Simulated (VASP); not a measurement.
Runs of VASP 6.6.1 on Te2O. The structure is that of space group P6/mmm (No. 191), or close to it. The cells are those of the table. The cell was generated, and may not be a known phase.

| task | cell | k mesh | cutoff (eV) | gap on the mesh (eV) | pressure (GPa) | relaxed volume (Å³/atom) |
| --- | --- | --- | --- | --- | --- | --- |
| single point | a = 4.936, b = 4.936, c = 3.115 Å, angles 90.0, 90.0, 120.0°, 3 atoms | 12 × 12 × 14 | 520 | none | -0.1 | - |
| relaxation of cell and atoms | relaxed from a = 5.054, b = 5.054, c = 3.511 Å, angles 90.0, 90.0, 120.0°, 3 atoms | 6 × 6 × 6 | 600 | none | -0.2 | 21.96 |
| relaxation of cell and atoms | relaxed from a = 4.921, b = 4.921, c = 3.146 Å, angles 90.0, 90.0, 120.0°, 3 atoms | 12 × 12 × 14 | 600 | none | 0.0 | 21.86 |
| single point | a = 4.921, b = 4.921, c = 3.146 Å, angles 90.0, 90.0, 120.0°, 3 atoms | 6 × 6 × 6 | 600 | none | (a) | - |

Alike in all rows: level PBE; potentials or basis VASP PAW PBE potentials, release 64 (Te, O); no spin polarisation; smearing gaussian 0.1 eV.

Q: Fill in the values left out.

A: (a) -0.3.

Caveats: spin-orbit coupling is left out, which moves the levels of the heavy elements; the volume moved by over 15 % at a fixed basis, so the end points are rough (at least some runs).

A k mesh can miss the band edges, and the runs leave out spin-orbit coupling on Te.

A gap of «none» marks levels without a gap at the run's occupations.

Wall time of the runs with 3 atoms in the input: PBE single point (2 runs), 70 to 79 s each; PBE cell relaxation (2 runs), 2.3 to 6.6 min each. They ran on one MPI rank of Intel Xeon (Emerald Rapids) or Intel Xeon 8481C. Launch command: `mpirun -np 1 vasp_std > vasp.out`. The times give a sense of scale, and aren't a controlled comparison. The hosts were shared with other jobs.
